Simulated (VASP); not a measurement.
Set up this calculation in VASP 6.6.1, as the native input.

```
Task                   : relaxation of cell and atoms
Functional             : PBE
Potentials or basis    : VASP PAW PBE potentials, release 64 (H, Mo_sv)
Cutoff                 : 600 eV
k mesh                 : 10 × 10 × 10
Occupations            : gaussian, width 0.01 eV
Spin                   : collinear spin
Starting moments       : [0.0, 0.0, 0.0, 1.41] μB
Dipole correction      : no
Further INCAR settings : ALGO = Normal; EDIFF = 1e-06; IBRION = 2; EDIFFG = -0.01; NSW = 100; ISIF = 3
```

The structure of MoH3 lies in POSCAR:

```
MoH3
1.0
    3.6685918878      0.0000000000      0.0000000000
    0.0000000000      3.6685918878      0.0000000000
    0.0000000000      0.0000000000      3.6685918878
H Mo
3 1
Direct
    0.5000000000      0.0000000000      0.0000000000
    0.0000000000      0.5000000000      0.0000000000
    0.0000000000      0.0000000000      0.5000000000
    0.0000000000      0.0000000000      0.0000000000
```

The cell was generated, and may not be a known phase.

The input as run:

INCAR

```
PREC = Accurate ; ENCUT = 600
EDIFF = 1E-6 ; ISMEAR = 0
SIGMA = 0.01 ; LREAL = False
LASPH = True ; NELM = 150
ALGO = Normal ; ISIF = 3
LWAVE = False ; LCHARG = False
ISPIN = 2 ; MAGMOM = 0 0 0 1.41
LORBIT = 11 ; LMAXMIX = 4
GGA = PE ; IBRION = 2
NSW = 100 ; EDIFFG = -0.01
```

KPOINTS

```
regular mesh
0
Gamma
  10 10 10
```

Potentials or basis: VASP PAW PBE potentials, release 64 (H, Mo_sv).

Run with:

```sh
$ cat potpaw_PBE.64/H/POTCAR potpaw_PBE.64/Mo_sv/POTCAR > POTCAR
$ mpirun -np 1 vasp_std > vasp.out
```

It gave:

```
Pressure after relaxing                               : 0.1 GPa
Band gap on the k mesh                                : 0.13 eV (least direct gap 0.74 eV)
Net moment                                            : 3.00 μB per cell
Site moments                                          : H -0.02; Mo +2.56 μB
Valence electrons inside the program's atomic spheres : H 0.59; Mo 12.17
```

Caveat: the relaxation stopped at its first step, so nothing moved.

Run time: 45 s on 1 thread of AMD EPYC 9R45 96-Core Processor (Zen 5), on a shared host, peak memory 0.2 GiB.
